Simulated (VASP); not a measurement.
# Ca4AlO (P-6m2) in VASP: relaxation of cell and atoms with PBE

Aim: the relaxation of cell and atoms of Ca4AlO with PBE.

Program: VASP 6.6.1. These are calculated values, not measurements. Logs are shortened: lines on timing, memory, paths and dates and some standing lists are left out, and cuts for length are marked.

### Step 1. The cell of the first run

Symmetry: P-6m2, No. 187, hexagonal system. Conventional cell: a = 5.784 Å, b = 5.784 Å, c = 4.393 Å, α = 90.00°, β = 90.00°, γ = 120.00°. Within 3.6 Å of Ca (site symmetry -6m2) lie 6 Ca at 2.75 Å and 3 O at 3.34 Å and 3 Al at 3.34 Å. Ca (site symmetry mm2) has 6 Ca at 2.75 to 2.91 Å and 2 O at 2.76 Å and 4 Al at 3.63 Å within 3.7 Å. Al (site symmetry -6m2) has 3 O at 3.34 Å and 15 Ca at 3.34 to 3.63 Å and 2 Al at 4.39 Å within 4.4 Å. O (site symmetry -6m2) has 9 Ca at 2.76 to 3.34 Å and 3 Al at 3.34 Å within 3.6 Å.

The cell was generated, and may not be a known phase.

### Step 2. Relaxation of cell and atoms, PBE

The input, INCAR:

```
SYSTEM = Ca4AlO
ALGO = Normal
EDIFF = 1E-7
EDIFFG = -0.04
ENCUT = 1340
GGA = PE
GGA_COMPAT = .FALSE.
IBRION = 2
ISIF = 3
ISMEAR = 0
LASPH = .TRUE.
LCHARG = .FALSE.
LREAL = .FALSE.
LWAVE = .FALSE.
NELM = 120
NELMIN = 4
NSW = 90
PREC = Accurate
SIGMA = 0.1
```

The input, KPOINTS:

```
k-points
0
G
  3 3 4
  0 0 0
```

The input, POSCAR:

```
Ca4AlO
1.0
    5.7836273100      0.0000000000      0.0000000000
   -2.8918136500      5.0087681800      0.0000000000
    0.0000000000      0.0000000000      4.3930206700
Ca Al O
4 1 1
Direct
    0.3333333300      0.6666666700      0.0000000000
    0.1676396500      0.3352793100      0.5000000000
    0.6647206900      0.8323603500      0.5000000000
    0.1676396500      0.8323603500      0.5000000000
    0.6666666700      0.3333333300      0.0000000000
    0.0000000000      0.0000000000      0.0000000000
```

Potentials or basis: VASP PAW PBE potentials, release 64 (Ca_sv, Al, O_h).

Started as:

```
cat potpaw_PBE.64/Ca_sv/POTCAR potpaw_PBE.64/Al/POTCAR potpaw_PBE.64/O_h/POTCAR > POTCAR
mpirun -np 1 vasp_std > vasp.out
```

OUTCAR:

```text
SYSTEM = Ca4AlO
   EDIFF = 1E-7
   EDIFFG = -0.04
   ENCUT = 1340
   GGA = PE
   IBRION = 2
   ISIF = 3
   ISMEAR = 0
   LASPH = .TRUE.
   LREAL = .FALSE.
   NELM = 120
   NELMIN = 4
   NSW = 90
   PREC = Accurate

 ion  position               nearest neighbor table
   1  0.333  0.667  0.000-   4 2.75   4 2.75   3 2.75   3 2.75   2 2.75   2 2.75
   2  0.168  0.335  0.500-   1 2.75   1 2.75   4 2.87   3 2.87   4 2.91   3 2.91
   3  0.665  0.832  0.500-   1 2.75   1 2.75   4 2.87   2 2.87   4 2.91   2 2.91
   4  0.168  0.832  0.500-   1 2.75   1 2.75   3 2.87   2 2.87   3 2.91   2 2.91
   5  0.667  0.333  0.000-
   6  0.000  0.000  0.000-

  LATTYP: Found a hexagonal cell.
 ALAT       =     5.7836273100
 C/A-ratio  =     0.7595615060

  Lattice vectors:

 A1 = (   5.7836273100,   0.0000000000,   0.0000000000)
 A2 = (  -2.8918136500,   5.0087681800,   0.0000000000)
 A3 = (   0.0000000000,   0.0000000000,   4.3930206700)

Analysis of symmetry for initial positions (statically):
=====================================================================
 Subroutine PRICEL returns:
 Original cell was already a primitive cell.

 Routine SETGRP: Setting up the symmetry group for a
 hexagonal supercell.

 Subroutine GETGRP returns: Found 12 space group operations
 (whereof 12 operations were pure point group operations)
 out of a pool of 24 trial point group operations.

The static configuration has the point symmetry D_3h.

Analysis of symmetry for dynamics (positions and initial velocities):
=====================================================================
 Subroutine PRICEL returns:
 Original cell was already a primitive cell.

 Routine SETGRP: Setting up the symmetry group for a
 hexagonal supercell.

 Subroutine GETGRP returns: Found 12 space group operations
 (whereof 12 operations were pure point group operations)
 out of a pool of 24 trial point group operations.

The dynamic configuration has the point symmetry D_3h.

 Subroutine INISYM returns: Found 12 space group operations
 (whereof 12 operations are pure point group operations),
 and found     1 'primitive' translations

----------------------------------------------------------------------------------------

                                     Primitive cell

  volume of cell :     127.2607

  direct lattice vectors                    reciprocal lattice vectors
     5.783627310  0.000000000  0.000000000     0.172901874  0.099824943  0.000000000
    -2.891813650  5.008768180  0.000000000     0.000000000  0.199649887  0.000000000
     0.000000000  0.000000000  4.393020670     0.000000000  0.000000000  0.227633803

  length of vectors
     5.783627310  5.783627311  4.393020670     0.199649887  0.199649887  0.227633803

  position of ions in fractional coordinates (direct lattice)
     0.333333330  0.666666670  0.000000000
     0.167639650  0.335279310  0.500000000
     0.664720690  0.832360350  0.500000000
     0.167639650  0.832360350  0.500000000
     0.666666670  0.333333330  0.000000000
     0.000000000  0.000000000  0.000000000

  ion indices of the primitive-cell ions
   primitive index   ion index
                 1           1
                 2           2
                 3           3
                 4           4
                 5           5
                 6           6

----------------------------------------------------------------------------------------

 KPOINTS: k-points

Automatic generation of k-mesh.
 Grid dimensions read from file:
 generate k-points for:    3    3    4

 Generating k-lattice:

  Cartesian coordinates                     Fractional coordinates (reciprocal lattice)
     0.057633958  0.033274981  0.000000000     0.333333333  0.000000000  0.000000000
     0.000000000  0.066549962  0.000000000     0.000000000  0.333333333  0.000000000
     0.000000000  0.000000000  0.056908451     0.000000000  0.000000000  0.250000000

  Length of vectors
     0.066549962  0.066549962  0.056908451

  Shift w.r.t. Gamma in fractional coordinates (k-lattice)
     0.000000000  0.000000000  0.000000000

 Subroutine IBZKPT returns following result:
 ===========================================

 Found      9 irreducible k-points:

 Following reciprocal coordinates:
            Coordinates               Weight
  0.000000  0.000000  0.000000      1.000000
  0.333333 -0.000000  0.000000      6.000000
  0.333333  0.333333  0.000000      2.000000
  0.000000  0.000000  0.250000      2.000000
  0.333333 -0.000000  0.250000     12.000000
  0.333333  0.333333  0.250000      4.000000
  0.000000  0.000000  0.500000      1.000000
  0.333333 -0.000000  0.500000      6.000000
  0.333333  0.333333  0.500000      2.000000
   k-points           NKPTS =      9   k-points in BZ     NKDIM =      9   number of bands    NBANDS=     29
   number of dos      NEDOS =    301   number of ions     NIONS =      6
   total plane-waves  NPLWV = 264600
   dimension x,y,z NGX =    70 NGY =   70 NGZ =   54
   dimension x,y,z NGXF=   140 NGYF=  140 NGZF=  108
   ions per type =               4   1   1
   NGX,Y,Z   is equivalent  to a cutoff of  20.12, 20.12, 20.44 a.u.
   NGXF,Y,Z  is equivalent  to a cutoff of  40.24, 40.24, 40.87 a.u.
 SYSTEM =  Ca4AlO
   PREC   = accura    normal or accurate (medium, high low for compatibility)
   ISTART =      0    job   : 0-new  1-cont  2-samecut
   ICHARG =      2    charge: 1-file 2-atom 10-const
   ISPIN  =      1    spin polarized calculation?
   LNONCOLLINEAR =      F non collinear calculations
   LSORBIT =      F    spin-orbit coupling
   LASPH  =      T    aspherical Exc in radial PAW
   ENCUT  = 1340.0 eV  98.49 Ry    9.92 a.u.  17.26 17.26 13.11*2*pi/ulx,y,z
   NELM   =    120;   NELMIN=  4; NELMDL= -5     # of ELM steps
   EDIFF  = 0.1E-06   stopping-criterion for ELM
   LREAL  =      F    real-space projection
   EDIFFG = -.4E-01   stopping-criterion for IOM
   NSW    =     90    number of steps for IOM
   IBRION =      2    ionic relax: 0-MD 1-quasi-New 2-CG
   NFREE  =      1    steps in history (QN), initial steepest desc. (CG)
   ISIF   =      3    stress and relaxation
   ISYM   =      2    0-nonsym 1-usesym 2-fastsym
   POTIM  = 0.5000    time-step for ionic-motion
   TEBEG  =    0.0;   TEEND  =   0.0 temperature during run
   PSTRESS=    0.0 pullay stress
   NELECT =      49.0000    total number of electrons
   NUPDOWN=      -1.0000    fix difference up-down
   EMIN   =  10.00;   EMAX   =-10.00  energy-range for DOS
   EFERMI =   0.00;   METHOD = LEGACY
   ISMEAR =     0;   SIGMA  =   0.10  broadening in eV -4-tet -1-fermi 0-gaus
   EFERMI_NEDOS =   21; number of points for ismear=-14 and -15
   IALGO  =     38    algorithm
   IMIX   =      4    mixing-type and parameters
     AMIX     =   0.40;   BMIX     =  1.00
     AMIX_MAG =   1.60;   BMIX_MAG =  1.00
  volume/ion in A,a.u.               =      21.21       143.13
  Fermi-wavevector in a.u.,A,eV,Ry     =   1.190992  2.250648 19.299333  1.418461
  Thomas-Fermi vector in A             =   2.327064
   LORBIT       =      0    0 simple, 1 ext, 2 COOP (PROOUT), +10 PAW based schemes
   GGA     = PE    functional components
   LHFCALC =     F    Hartree Fock is set to
   AEXX    =    0.0000 exact exchange contribution
   IVDW    =     0    specifies the selected vdW correction
   LEPSILON=     F    determine dielectric tensor
   LRPA    =     F    only Hartree local field effects (RPA)
 conjugate gradient relaxation of ions
 non-spin polarized calculation
 Gauss-broadening in eV      SIGMA  =   0.10
  energy-cutoff  :     1340.00
  volume of cell :      127.26
 maximum number of plane-waves:     14223
 NGX is ok and might be reduce to    70

--------------------------------------- Ionic step        1  -------------------------------------------

 number of electron      49.0000001 magnetization

 Free energy of the ion-electron system (eV)
  ---------------------------------------------------
  ext. energy  EPLUGINS =         0.00000000
  ---------------------------------------------------
  free energy    TOTEN  =       -12.98281735 eV

  energy without entropy =      -12.95976121  energy(sigma->0) =      -12.97128928

 E-fermi :   4.3990     XC(G=0):  -9.5701

 val. band max:        4.3593200195   @ k =   0.3333  -0.0000   0.5000
 cond. band min:       4.4310140727   @ k =   0.3333   0.3333   0.5000
 fundamental gap:      0.0716940532
 Fermi energy:         4.3990030710

 k-point     1 :       0.0000    0.0000    0.0000
  band No.  band energies     occupation
      1     -37.1522      2.00000
      2     -36.7471      2.00000
      3     -36.7471      2.00000
      4     -36.6508      2.00000
      5     -18.9724      2.00000
      6     -18.9510      2.00000
[... 390 lines left out ...]
  FREE ENERGIE OF THE ION-ELECTRON SYSTEM (eV)
  ---------------------------------------------------
  free  energy   TOTEN  =       -15.5641604359 eV

  energy  without entropy=      -15.5447359500  energy(sigma->0) =      -15.55444819

[... ionic steps 4 to 8 ...]

--------------------------------------- Ionic step        9  -------------------------------------------

 number of electron      48.9999995 magnetization

------------------------ aborting loop because EDIFF is reached ----------------------------------------

  FORCE on cell =-STRESS in cart. coord.  units (eV):
  Direction    XX          YY          ZZ          XY          YZ          ZX
  --------------------------------------------------------------------------------------
  -------------------------------------------------------------------------------------
  Total       -0.1783051     -0.1783051      0.3294717     -0.0000000      0.0000000      0.0000000
  in kB       -1.3887086     -1.3887086      2.5660511     -0.0000000      0.0000000      0.0000000
  external PRESSURE =      -0.0704553 kB  Pullay stress =       0.0000000 kB
[... 65 lines left out ...]
  energy  without entropy=      -17.7235857030  energy(sigma->0) =      -17.74009845

--------------------------------------- Ionic step       11  -------------------------------------------

 number of electron      48.9999996 magnetization

 Free energy of the ion-electron system (eV)
  ---------------------------------------------------
  ext. energy  EPLUGINS =         0.00000000
  ---------------------------------------------------
  free energy    TOTEN  =       -17.75778640 eV

  energy without entropy =      -17.72213927  energy(sigma->0) =      -17.73996284

 E-fermi :   2.3153     XC(G=0):  -7.7906

 val. band max:        2.2616311739   @ k =   0.3333   0.3333   0.0000
 cond. band min:       2.3208315370   @ k =   0.0000   0.0000   0.5000
 fundamental gap:      0.0592003631
 Fermi energy:         2.3153314061

 k-point     1 :       0.0000    0.0000    0.0000
  band No.  band energies     occupation
      1     -40.1033      2.00000
      2     -40.0477      2.00000
      3     -40.0477      2.00000
      4     -39.4989      2.00000
      5     -21.5169      2.00000
      6     -21.2284      2.00000
[... 310 lines left out ...]
  FREE ENERGIE OF THE ION-ELECTRON SYSTEM (eV)
  ---------------------------------------------------
  free  energy   TOTEN  =       -17.7577864043 eV

  energy  without entropy=      -17.7221392726  energy(sigma->0) =      -17.73996284

 reached required accuracy - stopping structural energy minimisation
```

Wall time 22 min (1 thread of Intel Xeon Platinum 8488C (Sapphire Rapids), shared host); peak memory 0.73 GiB.

Results:

```
Free energy                           : -17.7578 eV
Relaxed volume                        : 34.06 Å³/atom
Relaxed cell                          : a = 8.419 Å, b = 8.419 Å, c = 3.329 Å, α = 90.00°, β = 90.00°, γ = 120.00°
Space group after relaxing (to 0.1 Å) : P-6m2 (No. 187)
Energy gained by relaxing             : 795.8 meV/atom
Ionic steps                           : 11
Pressure after relaxing               : 0.1 GPa
Largest force after relaxing          : 0.013 eV/Å
Band gap on the k mesh                : zero (an odd number of electrons rules out a gap without spin polarisation)
```

Forces in eV/Å, atoms in the order of the input:
```
Ca   0.000  0.000  0.000
Ca   0.000  0.013  0.000
Ca  -0.011 -0.006  0.000
Ca   0.011 -0.006  0.000
Al   0.000  0.000  0.000
O    0.000  0.000  0.000
```

Step by step:
| step | energy change (eV) | largest force (eV/Å) | pressure (GPa) | volume (Å³) |
| --- | --- | --- | --- | --- |
| 1 | 0.0000 | 4.0250 | 10.15 | 127.26 |
| 2 | -2.4726 | 0.1589 | 0.94 | 153.38 |
| 3 | -2.5813 | 0.5716 | -0.45 | 161.31 |
| 4 | -3.2290 | 0.0902 | -0.47 | 163.24 |
| 5 | -4.0009 | 1.3801 | 1.38 | 162.79 |
| 6 | -4.4118 | 0.8185 | 1.45 | 173.25 |
| 7 | -4.6063 | 0.1199 | 2.52 | 184.39 |
| 8 | -4.7324 | 0.0666 | -1.09 | 216.81 |
| 9 | -4.7738 | 0.0063 | -0.01 | 205.71 |
| 10 | -4.7738 | 0.0039 | 0.04 | 205.27 |
| 11 | -4.7750 | 0.0126 | 0.08 | 204.37 |

Final structure:
```xyz
6
Lattice="8.4194 0.0000 0.0000 -4.2097 7.2914 0.0000 0.0000 0.0000 3.3291" Properties=species:S:1:pos:R:3 pbc="T T T"
Ca    0.0000    4.8609    3.3291
Ca    0.0000    1.8131    1.6645
Ca    2.6395    6.3848    1.6645
Ca   -2.6395    6.3848    1.6645
Al    4.2097    2.4305    3.3291
O     0.0000    0.0000    3.3291
```

Caveat: the k points lie up to 0.47 Å⁻¹ apart in the final cell, too coarse for converged energies and pressures of a metal; the volume moved by over 15 % at a fixed basis, so the end points are rough.

The gap in the log of VASP goes by the Fermi energy; the results here count the filled bands.